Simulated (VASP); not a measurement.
Wanted: the native input for a VASP 6.6.1 run.

```
Task                   : single point
Functional             : PBE
Potentials or basis    : VASP PAW PBE potentials, release 64 (Ga_d, As)
Cutoff                 : 500 eV
k mesh                 : 12 × 12 × 12
Occupations            : gaussian, width 0.02 eV
Spin                   : no spin polarisation
Dipole correction      : no
Further INCAR settings : ALGO = Normal; EDIFF = 1e-06; NBANDS = 16
```

The structure of GaAs lies in POSCAR:

```
GaAs
1.0
    0.0000000000      2.8729562184      2.8729562184
    2.8729562184      0.0000000000      2.8729562184
    2.8729562184      2.8729562184      0.0000000000
Ga As
1 1
Direct
    0.0000000000      0.0000000000      0.0000000000
    0.2500000000      0.2500000000      0.2500000000
```

The input as run:

INCAR

```
PREC     = Accurate       # precision mode
ENCUT    = 500            # plane-wave cutoff, eV
EDIFF    = 1E-6           # SCF threshold, eV
ISMEAR   = 0              # smearing method
SIGMA    = 0.02           # smearing width, eV
LREAL    = False          # projectors in reciprocal space
LASPH    = True           # aspherical terms in the spheres
NELM     = 120            # most SCF steps
ALGO     = Normal         # electronic algorithm
ISIF     = 2              # what is computed and relaxed
LWAVE    = False          # write WAVECAR
LCHARG   = False          # write CHGCAR
GGA      = PE             # functional
NBANDS   = 16             # bands
GGA_COMPAT= False
```

KPOINTS

```
regular mesh
0
Gamma
  12 12 12
```

Potentials or basis: VASP PAW PBE potentials, release 64 (Ga_d, As).

Run with:

```sh
$ cat potpaw_PBE.64/Ga_d/POTCAR potpaw_PBE.64/As/POTCAR > POTCAR
$ mpirun -np 1 vasp_std > vasp.out
```

Results of the run:

- Pressure: 0.1 GPa
- Band gap on the k mesh: 0.16 eV

Caveat: semilocal functionals underestimate gaps, and a narrow one can read as zero.

Wall time 51 s on 1 thread of Intel Xeon 8481C, with other jobs on the host, peak memory 0.2 GiB.
